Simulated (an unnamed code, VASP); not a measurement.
**TaC: VASP beside the unnamed code**

File POSCAR:

```
TaC
1.0
    0.0000000000      2.2270000000      2.2270000000
    2.2270000000      0.0000000000      2.2270000000
    2.2270000000      2.2270000000      0.0000000000
Ta C
1 1
Direct
    0.0000000000      0.0000000000      0.0000000000
    0.5000000000      0.5000000000      0.5000000000
```

File INCAR.step1:

```
SYSTEM = TaC
ALGO = Normal
EDIFF = 1E-5
ENCUT = 770
GGA = PE
GGA_COMPAT = .FALSE.
ISMEAR = 0
LASPH = .TRUE.
LCHARG = .FALSE.
LREAL = .FALSE.
LWAVE = .TRUE.
NBANDS = 16
NELM = 120
PREC = Accurate
SIGMA = 0.15
```

Contents of INCAR.step2:

```
SYSTEM = TaC
ALGO = Normal
EDIFF = 1E-6
ENCUT = 770
GGA_COMPAT = .FALSE.
ISIF = 2
ISMEAR = 0
ISTART = 1
LASPH = .TRUE.
LCHARG = .FALSE.
LMIXTAU = .TRUE.
LREAL = .FALSE.
LWAVE = .FALSE.
METAGGA = R2SCAN
NBANDS = 16
NELM = 120
PREC = Accurate
SIGMA = 0.15
```

The input KPOINTS:

```
k-points
0
G
  18 18 18
  0 0 0
```

Input for the unnamed code:

```yaml
crystal:
  lattice:
    - [0.0, 2.227, 2.227]
    - [2.227, 0.0, 2.227]
    - [2.227, 2.227, 0.0]
  atoms:
    - { symbol: Ta, position: [0.0, 0.0, 0.0] }
    - { symbol: C, position: [0.5, 0.5, 0.5] }
basis:
  ecutwfc: 500
kpoints:
  mp_grid: { grid: [18, 18, 18] }
hamiltonian:
  xc: r2scan
scf:
  occupations: { method: gaussian, width: 0.15 }
output:
  forces: true
  stress: true
  eigenvalues: true
```

Alike in both runs: task single point; functional r2SCAN; k mesh 18 × 18 × 18; occupations gaussian, width 0.15 eV; no spin polarisation.

|  | VASP | unnamed code |
| --- | --- | --- |
| version | VASP 6.6.1 | unnamed code |
| potentials or method | VASP PAW PBE potentials, release 64 (Ta_sv_GW, C) | scalar-relativistic, plane waves, PAW |
| plane-wave cutoff (eV) | 770 | 500 |
| valence electrons in the cell | 17 | 17 |

The unnamed code gave:

- gap on the k mesh at the Fermi level (eV): none
- pressure (GPa): 1.9

Question: Which values does VASP return?

Answer: gap on the k mesh at the Fermi level (eV): none; pressure (GPa): 1.8.

VASP's potentials were made for PBE, not for r2SCAN. A gap of «none» marks a metal or a gap that the smearing closes.

Spin-orbit coupling is off throughout.

Cost of the runs:

|  | VASP | unnamed code |
| --- | --- | --- |
| wall time | not given | 6.4 s |
| run on | 1 core | 1 thread |
| processor | Intel Xeon Platinum 8375C (Ice Lake) | not recorded |
| launch command | `mpirun -np 1 vasp_std > vasp.out` | `dft run input.yaml --threads 1 --pin off --max-ram 1228MiB --backend cpu --events-out ev --progress --plain --runs-dir out` |

Each run was timed once on a host shared with other jobs, which can slow it. A time includes anything else that the run computed. The unnamed code was a development build.
